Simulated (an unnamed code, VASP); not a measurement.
**Si in VASP and in the unnamed code**

```
Si
1.0
     0.00000    2.70104    2.70104
     2.70104    0.00000    2.70104
     2.70104    2.70104    0.00000
Si
2
Direct
  0.00000 0.00000 0.00000
  0.25000 0.25000 0.25000
```

Alike in both runs: functional LDA; k mesh 8 × 8 × 8; occupations gaussian, width 0.02 eV; no spin polarisation.

The unnamed code relaxed the structure, and its values are those at the end. VASP's run is a single point on that final structure, the one shown.

|  | VASP | unnamed code |
| --- | --- | --- |
| version | VASP 6.6.1 | unnamed code |
| potentials or method | VASP PAW LDA potentials, release 64 (Si) | scalar-relativistic, plane waves, PAW |
| plane-wave cutoff (eV) | 500 | 420 |
| valence electrons in the cell | 8 | 8 |

```tsv
	VASP	unnamed code	unnamed code less VASP
gap on the k mesh at the Fermi level (eV)	0.49	0.49	+0.001
least direct gap on the mesh (eV)	2.53	2.53	+0.002
pressure (GPa)	0.0	0.0	-0.04
```

LDA's correlation is that of Perdew and Zunger in VASP and of Perdew and Wang (1992) in the unnamed code.

Time and hardware:

|  | VASP | unnamed code |
| --- | --- | --- |
| wall time | not given | 1.9 s |
| run on | 1 core | 4 threads |
| processor | Intel Xeon 8259CL | Arm Neoverse N1 |
| launch command | `mpirun -np 1 vasp_std > vasp.out` | `dft run input.yaml --threads 4 --pin off --max-ram 8192MiB --backend cpu --events-out ev --progress --plain --runs-dir out` |

Each time is that of a single run on a host shared with other jobs, which can slow it. The unnamed code's time covers its whole relaxation, of 4 steps. The unnamed code was a development build.
